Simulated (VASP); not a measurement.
# CdSe (F-43m) in VASP: notebook

CdSe is run at these levels: PBE; tasks: single point.

All numbers are computed with VASP 6.6.1; they aren't measurements. Logs are shortened: lines on timing, memory, paths and dates and some standing lists are left out, and cuts for length are marked.

### Step 1. The cell of the first run

Symmetry: F-43m, No. 216, cubic system. The conventional cell has a = 6.197 Å, b = 6.197 Å, c = 6.197 Å, α = 90.00°, β = 90.00°, γ = 90.00°. Within 3.5 Å of Cd (site symmetry -43m) lie 4 Se at 2.68 Å. Se (site symmetry -43m) has 4 Cd at 2.68 Å within 3.5 Å.

### Step 2. Single point, PBE

The input, INCAR:

```
SYSTEM = CdSe
ALGO = Normal
EDIFF = 1E-6
ENCUT = 500
GGA = PE
GGA_COMPAT = .FALSE.
ISIF = 2
ISMEAR = 0
LASPH = .TRUE.
LCHARG = .TRUE.
LELF = .TRUE.
LREAL = .FALSE.
LVHAR = .TRUE.
LWAVE = .FALSE.
NBANDS = 26
NELM = 120
PREC = Accurate
SIGMA = 0.1
```

The input, KPOINTS:

```
k-points
0
G
  4 4 4
  0 0 0
```

The input, POSCAR:

```
CdSe
1.0
    4.3818200178      0.0000000000      0.0000000000
    0.0000000000      6.1968292970      0.0000000000
    0.0000000000      0.0000000000      4.3818200178
Cd Se
2 2
Direct
    0.0000000000      0.0000000000      0.0000000000
    0.5000000000      0.5000000000      0.5000000000
    0.0000000000      0.2500000000      0.5000000000
    0.5000000000      0.7500000000      0.0000000000
```

Potentials or basis: VASP PAW PBE potentials, release 64 (Cd, Se).

The run is started by

```sh
cat potpaw_PBE.64/Cd/POTCAR potpaw_PBE.64/Se/POTCAR > POTCAR
mpirun -np 1 vasp_std > vasp.out
```

OUTCAR:

```text
SYSTEM = CdSe
   EDIFF = 1E-6
   ENCUT = 500
   GGA = PE
   ISIF = 2
   ISMEAR = 0
   LASPH = .TRUE.
   LREAL = .FALSE.
   NELM = 120
   PREC = Accurate

 ion  position               nearest neighbor table
   1  0.000  0.000  0.000-   3 2.68   4 2.68   3 2.68   4 2.68
   2  0.500  0.500  0.500-   3 2.68   4 2.68   4 2.68   3 2.68
   3  0.000  0.250  0.500-   1 2.68   2 2.68   1 2.68   2 2.68
   4  0.500  0.750  0.000-   1 2.68   2 2.68   2 2.68   1 2.68

  LATTYP: Found a simple tetragonal cell.
 ALAT       =     4.3818200178
 C/A-ratio  =     1.4142135624

  Lattice vectors:

 A1 = (  -4.3818200178,   0.0000000000,   0.0000000000)
 A2 = (   0.0000000000,   0.0000000000,   4.3818200178)
 A3 = (   0.0000000000,   6.1968292970,   0.0000000000)

Analysis of symmetry for initial positions (statically):
=====================================================================
 Subroutine PRICEL returns following result:

  LATTYP: Found a face centered cubic cell.
 ALAT       =     6.1968292970

  Lattice vectors:

 A1 = (  -2.1909100089,   3.0984146485,   2.1909100089)
 A2 = (   0.0000000000,   0.0000000000,   4.3818200178)
 A3 = (   2.1909100089,   3.0984146485,   2.1909100089)

   2 primitive cells build up your supercell.

 Routine SETGRP: Setting up the symmetry group for a
 simple tetragonal supercell.

 Subroutine GETGRP returns: Found  8 space group operations
 (whereof  8 operations were pure point group operations)
 out of a pool of 16 trial point group operations.

The static configuration has the point symmetry D_2d.

Analysis of symmetry for dynamics (positions and initial velocities):
=====================================================================
 Subroutine PRICEL returns following result:

  LATTYP: Found a face centered cubic cell.
 ALAT       =     6.1968292970

  Lattice vectors:

 A1 = (  -2.1909100089,   3.0984146485,   2.1909100089)
 A2 = (   0.0000000000,   0.0000000000,   4.3818200178)
 A3 = (   2.1909100089,   3.0984146485,   2.1909100089)

   2 primitive cells build up your supercell.

 Routine SETGRP: Setting up the symmetry group for a
[... 90 lines left out ...]
   PREC   = accura    normal or accurate (medium, high low for compatibility)
   ISTART =      0    job   : 0-new  1-cont  2-samecut
   ICHARG =      2    charge: 1-file 2-atom 10-const
   ISPIN  =      1    spin polarized calculation?
   LNONCOLLINEAR =      F non collinear calculations
   LSORBIT =      F    spin-orbit coupling
   LASPH  =      T    aspherical Exc in radial PAW
   ENCUT  =  500.0 eV  36.75 Ry    6.06 a.u.   7.99 11.30  7.99*2*pi/ulx,y,z
   NELM   =    120;   NELMIN=  2; NELMDL= -5     # of ELM steps
   EDIFF  = 0.1E-05   stopping-criterion for ELM
   LREAL  =      F    real-space projection
   EDIFFG = 0.1E-04   stopping-criterion for IOM
   NSW    =      0    number of steps for IOM
   IBRION =     -1    ionic relax: 0-MD 1-quasi-New 2-CG
   NFREE  =      0    steps in history (QN), initial steepest desc. (CG)
   ISIF   =      2    stress and relaxation
   ISYM   =      2    0-nonsym 1-usesym 2-fastsym
   POTIM  = 0.5000    time-step for ionic-motion
   TEBEG  =    0.0;   TEEND  =   0.0 temperature during run
   PSTRESS=    0.0 pullay stress
   NELECT =      36.0000    total number of electrons
   NUPDOWN=      -1.0000    fix difference up-down
   EMIN   =  10.00;   EMAX   =-10.00  energy-range for DOS
   EFERMI =   0.00;   METHOD = LEGACY
   ISMEAR =     0;   SIGMA  =   0.10  broadening in eV -4-tet -1-fermi 0-gaus
   EFERMI_NEDOS =   21; number of points for ismear=-14 and -15
   IALGO  =     38    algorithm
   IMIX   =      4    mixing-type and parameters
     AMIX     =   0.40;   BMIX     =  1.00
     AMIX_MAG =   1.60;   BMIX_MAG =  1.00
  volume/ion in A,a.u.               =      29.75       200.73
  Fermi-wavevector in a.u.,A,eV,Ry     =   1.099047  2.076897 16.434526  1.207904
  Thomas-Fermi vector in A             =   2.235435
   LORBIT       =      0    0 simple, 1 ext, 2 COOP (PROOUT), +10 PAW based schemes
   GGA     = PE    functional components
   LHFCALC =     F    Hartree Fock is set to
   AEXX    =    0.0000 exact exchange contribution
   IVDW    =     0    specifies the selected vdW correction
   LEPSILON=     F    determine dielectric tensor
   LRPA    =     F    only Hartree local field effects (RPA)
 non-spin polarized calculation
 Gauss-broadening in eV      SIGMA  =   0.10
  energy-cutoff  :      500.00
  volume of cell :      118.98
 maximum number of plane-waves:      3080
 NGX is ok and might be reduce to    32

 number of electron      35.9999982 magnetization

 Free energy of the ion-electron system (eV)
  ---------------------------------------------------
  ext. energy  EPLUGINS =         0.00000000
  ---------------------------------------------------
  free energy    TOTEN  =       -10.96759449 eV

  energy without entropy =      -10.96758645  energy(sigma->0) =      -10.96759047

 E-fermi :   0.7772     XC(G=0):  -8.6291

 val. band max:        0.5242717780   @ k =   0.0000   0.0000   0.0000
 cond. band min:       1.0102355309   @ k =   0.0000   0.0000   0.0000
 fundamental gap:      0.4859637528
 Fermi energy:         0.7772374068

 k-point     1 :       0.0000    0.0000    0.0000
  band No.  band energies     occupation
      1     -11.7700      2.00000
      2     -11.3419      2.00000
      3      -7.2497      2.00000
      4      -7.2497      2.00000
      5      -7.2495      2.00000
      6      -7.0787      2.00000
[... 511 lines left out ...]
     25       8.1179      0.00000
     26       8.1179      0.00000

------------------------ aborting loop because EDIFF is reached ----------------------------------------

  FORCE on cell =-STRESS in cart. coord.  units (eV):
  Direction    XX          YY          ZZ          XY          YZ          ZX
  --------------------------------------------------------------------------------------
  -------------------------------------------------------------------------------------
  Total        0.2477580      0.1149832      0.2477580      0.0000000      0.0000000      0.0000000
  in kB        3.3362585      1.5483405      3.3362585      0.0000000      0.0000000      0.0000000
  external PRESSURE =       2.7402858 kB  Pullay stress =       0.0000000 kB

 VOLUME and BASIS-vectors are now :
 -----------------------------------------------------------------------------
  energy-cutoff  :      500.00
  volume of cell :      118.98
      direct lattice vectors                 reciprocal lattice vectors
     4.381820018  0.000000000  0.000000000     0.228215672  0.000000000  0.000000000
     0.000000000  6.196829297  0.000000000     0.000000000  0.161372849  0.000000000
     0.000000000  0.000000000  4.381820018     0.000000000  0.000000000  0.228215672

 POSITION                                       TOTAL-FORCE (eV/Angst)
 -----------------------------------------------------------------------------------
      0.00000      0.00000      0.00000         0.000000     -0.000000     -0.000000
      2.19091      3.09841      2.19091        -0.000000     -0.000000     -0.000000
      0.00000      1.54921      2.19091         0.000000      0.000000      0.000000
      2.19091      4.64762      0.00000        -0.000000      0.000000      0.000000
 -----------------------------------------------------------------------------------
    total drift:                                0.000000     -0.000000     -0.000000

  FREE ENERGIE OF THE ION-ELECTRON SYSTEM (eV)
  ---------------------------------------------------
  free  energy   TOTEN  =       -10.9675944937 eV

  energy  without entropy=      -10.9675864536  energy(sigma->0) =      -10.96759047
```

stdout:

```text
POSCAR found type information on POSCAR CdSe
 POSCAR found :  2 types and       4 ions
 scaLAPACK will be used
 LDA part: xc-table for (Slater+PW92), standard interpolation
 POSCAR, INCAR and KPOINTS ok, starting setup
 FFT: planning ... GRIDC
 FFT: planning ... GRID_SOFT
 FFT: planning ... GRID
 WAVECAR not read
 entering main loop
```

Run time: 35 s. Hardware: 1 thread of Intel Xeon (Emerald Rapids), shared host; peak memory 0.22 GiB.

What came out:

```yaml
Free_energy: -10.9676 eV
Pressure: 0.3 GPa
Band_gap_on_the_k_mesh: 0.49 eV
```

Levels at points of the mesh, in eV from the valence-band top:
| k point | band 14 | band 15 | band 16 | band 17 | band 18 | band 19 | band 20 | band 21 | band 22 | band 23 |
| --- | --- | --- | --- | --- | --- | --- | --- | --- | --- | --- |
| (0.00, 0.00, 0.00) | -1.67 | -1.67 | 0.00 | 0.00 | 0.00 | 0.49 | 3.23 | 3.69 | 5.92 | 5.92 |
| (0.50, 0.00, 0.00) | -3.40 | -1.87 | -1.87 | -0.70 | -0.70 | 3.59 | 3.59 | 5.86 | 5.86 | 6.23 |
| (0.00, 0.50, 0.00) | -2.47 | -0.93 | -0.93 | -0.93 | -0.93 | 3.15 | 3.15 | 4.24 | 4.24 | 7.52 |
| (0.50, 0.50, 0.00) | -4.08 | -0.68 | -0.68 | -0.67 | -0.67 | 2.31 | 2.31 | 6.42 | 6.42 | 6.42 |
| (0.50, 0.00, 0.50) | -3.84 | -1.68 | -1.68 | -1.67 | -1.67 | 3.23 | 3.23 | 3.69 | 3.69 | 8.86 |
| (0.50, 0.50, 0.50) | -3.73 | -2.04 | -2.04 | -1.99 | -1.99 | 4.79 | 4.79 | 5.21 | 5.21 | 6.36 |

Caveat: semilocal functionals underestimate gaps, and a narrow one can read as zero.

### Step 3. Single point, PBE

The input, INCAR:

```
SYSTEM = CdSe
PREC = Accurate ; ENCUT = 500
EDIFF = 1E-6 ; ISMEAR = 0
SIGMA = 0.02 ; LREAL = .FALSE.
LASPH = .TRUE. ; NELM = 120
ALGO = Normal ; ISIF = 2
LWAVE = .FALSE. ; LCHARG = .FALSE.
GGA = PE ; NBANDS = 26
GGA_COMPAT = .FALSE.
```

The input, KPOINTS:

```
regular mesh
0
G
  8 6 8
  0 0 0
```

POSCAR is that of step 2.

Potentials or basis: VASP PAW PBE potentials, release 64 (Cd, Se).

The run is started by

```sh
cat potpaw_PBE.64/Cd/POTCAR potpaw_PBE.64/Se/POTCAR > POTCAR
mpirun -np 1 vasp_std > vasp.out
```

OUTCAR:

```text
SYSTEM = CdSe
   PREC = Accurate
   ENCUT = 500
   EDIFF = 1E-6
   ISMEAR = 0
   LREAL = .FALSE.
   LASPH = .TRUE.
   NELM = 120
   ISIF = 2
   GGA = PE

 ion  position               nearest neighbor table
   1  0.000  0.000  0.000-   3 2.68   4 2.68   3 2.68   4 2.68
   2  0.500  0.500  0.500-   3 2.68   4 2.68   4 2.68   3 2.68
   3  0.000  0.250  0.500-   1 2.68   2 2.68   1 2.68   2 2.68
   4  0.500  0.750  0.000-   1 2.68   2 2.68   2 2.68   1 2.68

  LATTYP: Found a simple tetragonal cell.
 ALAT       =     4.3818200178
 C/A-ratio  =     1.4142135624

  Lattice vectors:

 A1 = (  -4.3818200178,   0.0000000000,   0.0000000000)
 A2 = (   0.0000000000,   0.0000000000,   4.3818200178)
 A3 = (   0.0000000000,   6.1968292970,   0.0000000000)

Analysis of symmetry for initial positions (statically):
=====================================================================
 Subroutine PRICEL returns following result:

  LATTYP: Found a face centered cubic cell.
 ALAT       =     6.1968292970

  Lattice vectors:

 A1 = (  -2.1909100089,   3.0984146485,   2.1909100089)
 A2 = (   0.0000000000,   0.0000000000,   4.3818200178)
[... 179 lines left out ...]
  ---------------------------------------------------
  free energy    TOTEN  =       -10.99949373 eV

  energy without entropy =      -10.99949373  energy(sigma->0) =      -10.99949373

 E-fermi :   0.6189     XC(G=0):  -8.6335

 val. band max:        0.5130425116   @ k =   0.0000   0.0000   0.0000
 cond. band min:       1.0058239739   @ k =   0.0000   0.0000   0.0000
 fundamental gap:      0.4927814623
 Fermi energy:         0.6189026230

 k-point     1 :       0.0000    0.0000    0.0000
  band No.  band energies     occupation
      1     -11.7824      2.00000
      2     -11.3547      2.00000
      3      -7.2488      2.00000
      4      -7.2488      2.00000
      5      -7.2488      2.00000
      6      -7.0766      2.00000
[... 685 lines left out ...]
     25       8.4385      0.00000
     26       8.4385      0.00000

 [... further k-points ...]
[... 5 lines left out ...]
  --------------------------------------------------------------------------------------
  -------------------------------------------------------------------------------------
  Total        0.1661834      0.1641633      0.1661834      0.0000000      0.0000000      0.0000000
  in kB        2.2377912      2.2105899      2.2377912      0.0000000      0.0000000      0.0000000
  external PRESSURE =       2.2287241 kB  Pullay stress =       0.0000000 kB

 VOLUME and BASIS-vectors are now :
 -----------------------------------------------------------------------------
  energy-cutoff  :      500.00
  volume of cell :      118.98
      direct lattice vectors                 reciprocal lattice vectors
     4.381820018  0.000000000  0.000000000     0.228215672  0.000000000  0.000000000
     0.000000000  6.196829297  0.000000000     0.000000000  0.161372849  0.000000000
     0.000000000  0.000000000  4.381820018     0.000000000  0.000000000  0.228215672

 POSITION                                       TOTAL-FORCE (eV/Angst)
 -----------------------------------------------------------------------------------
      0.00000      0.00000      0.00000        -0.000000      0.000000      0.000000
      2.19091      3.09841      2.19091         0.000000      0.000000      0.000000
      0.00000      1.54921      2.19091        -0.000000     -0.000000     -0.000000
      2.19091      4.64762      0.00000        -0.000000     -0.000000     -0.000000
 -----------------------------------------------------------------------------------
    total drift:                                0.000000     -0.000000     -0.000000

  FREE ENERGIE OF THE ION-ELECTRON SYSTEM (eV)
  ---------------------------------------------------
  free  energy   TOTEN  =       -10.9994937289 eV

  energy  without entropy=      -10.9994937289  energy(sigma->0) =      -10.99949373
```

OSZICAR:

```text
N       E                     dE             d eps       ncg     rms          rms(c)
DAV:   1     0.234368781311E+03    0.23437E+03   -0.16773E+04  3136   0.120E+03
DAV:   2     0.865272058225E+00   -0.23350E+03   -0.22567E+03  3438   0.302E+02
DAV:   3    -0.116627840805E+02   -0.12528E+02   -0.12456E+02  3678   0.699E+01
DAV:   4    -0.117674532314E+02   -0.10467E+00   -0.10458E+00  3452   0.610E+00
DAV:   5    -0.117680923479E+02   -0.63912E-03   -0.63909E-03  3568   0.458E-01    0.782E+00
DAV:   6    -0.110308818690E+02    0.73721E+00   -0.12519E+00  3486   0.105E+01    0.627E+00
DAV:   7    -0.109990206555E+02    0.31861E-01   -0.45256E-01  3298   0.339E+00    0.265E+00
DAV:   8    -0.109992630210E+02   -0.24237E-03   -0.40663E-02  3250   0.198E+00    0.358E-01
DAV:   9    -0.109992289788E+02    0.34042E-04   -0.64757E-03  3472   0.889E-01    0.873E-02
DAV:  10    -0.109994081823E+02   -0.17920E-03   -0.75779E-04  3208   0.290E-01    0.721E-02
DAV:  11    -0.109995073461E+02   -0.99164E-04   -0.25180E-04  3194   0.879E-02    0.262E-02
DAV:  12    -0.109994920311E+02    0.15315E-04   -0.39623E-05  3410   0.608E-02    0.861E-03
DAV:  13    -0.109994937966E+02   -0.17655E-05   -0.14255E-05  3236   0.159E-02    0.956E-03
DAV:  14    -0.109994937289E+02    0.67662E-07   -0.61913E-07  2226   0.355E-03
   1 F= -.10999494E+02 E0= -.10999494E+02  d E =-.589082E-16
```

It took 71 s on 1 thread of Intel Xeon (Emerald Rapids), shared host; peak memory 0.3 GiB.

Results:

```yaml
Free_energy: -10.9995 eV
Pressure: 0.2 GPa
Band_gap_on_the_k_mesh: 0.49 eV
```

Caveat: semilocal functionals underestimate gaps, and a narrow one can read as zero.
